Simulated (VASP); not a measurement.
Input of a VASP 6.6.1 run:

The input INCAR:

```
ALGO = Normal
EDIFF = 1E-7
ENCUT = 520
GGA = PE
ISIF = 2
ISMEAR = -1
LASPH = T
LCHARG = F
LREAL = F
LWAVE = F
NBANDS = 33
NELM = 80
PREC = Accurate
SIGMA = 0.05
```

The input KPOINTS:

```
k-points
0
Gamma
  11 11 6
```

Contents of POSCAR:

```
MnHg
1.0
    0.0000000000      0.0000000000      3.3130000000
    3.2880000000      0.0000000000      0.0000000000
    0.0000000000      6.5760000000      0.0000000000
Mn Hg
2 2
Direct
    0.5000000000      0.5000000000      0.2500000000
    0.5000000000      0.5000000000      0.7500000000
    0.0000000000      0.0000000000      0.0000000000
    0.0000000000      0.0000000000      0.5000000000
```

Potentials or basis: VASP PAW PBE potentials, release 64 (Mn_pv, Hg).

Launch:

```console
$ cat potpaw_PBE.64/Mn_pv/POTCAR potpaw_PBE.64/Hg/POTCAR > POTCAR
$ mpirun -np 1 vasp_std > vasp.out
```

Predict the pressure.

-13.3 GPa.

Estimate the band gap on the k mesh.

zero (bands 25 and 26 overlap by 0.71 eV).

Caveat: the cell stands under tension; spin-orbit coupling is left out, which moves the levels of the heavy elements; the run has no spin polarisation. Spin polarisation is off, so any magnetic state and its effect on volume and gap are missing.

The PBE single point behind this (4 atoms in its input) took 3.7 min of wall time on one MPI rank of Intel Xeon Platinum 8259CL (Skylake/Cascade Lake). The host was shared with other jobs.
